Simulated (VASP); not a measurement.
A run of VASP 6.6.1 is set up as follows.

The input INCAR:

```
SYSTEM = TiAl2
PREC = Accurate
ENCUT = 520
EDIFF = 1E-6
ISMEAR = 0
SIGMA = 0.1
LREAL = .False.
LASPH = .True.
NELM = 100
ALGO = Normal
ISIF = 2
LWAVE = .False.
LCHARG = .False.
GGA = PE
NBANDS = 16
```

File KPOINTS:

```
regular mesh
0
Gamma
  6 6 4
  0 0 0
```

POSCAR

```
TiAl2
1.0
    3.0814365300      0.0000000000      0.0000000000
    0.0000000000      3.4495859700      0.0000000000
    0.0000000000      0.0000000000      5.2381072600
Ti Al
1 2
Direct
    0.0000000000      0.5000000000      0.5000000000
    0.0000000000      0.0000000000      0.7002373200
    0.0000000000      0.0000000000      0.2997626800
```

Potentials or basis: VASP PAW PBE potentials, release 64 (Ti_sv, Al).

The run is started by

```bash
$ cat potpaw_PBE.64/Ti_sv/POTCAR potpaw_PBE.64/Al/POTCAR > POTCAR
$ mpirun -np 1 vasp_std > vasp.out
```

**Question.** What does it give for the largest force?

**Answer.** 13.164 eV/Å.

**Question.** What does it give for the pressure?

**Answer.** 55.9 GPa.

**Question.** Predict the band gap on the k mesh.

**Answer.** Zero (band 9 reaches 6.36 eV, above the bottom of band 10 at 5.67 eV).

Forces in eV/Å, atoms in the order of the input:
```
Ti    0.000   0.000   0.000
Al    0.000   0.000  13.164
Al    0.000   0.000 -13.164
```

Caveat: forces of over 1 eV/Å act on the atoms, so gaps and moduli don't describe the material at rest.

Cost: the PBE single point behind this (3 atoms in its input) took 14 s of wall time on one MPI rank of Intel Xeon 6975P-C (Granite Rapids). The host was shared, so the time is rough.
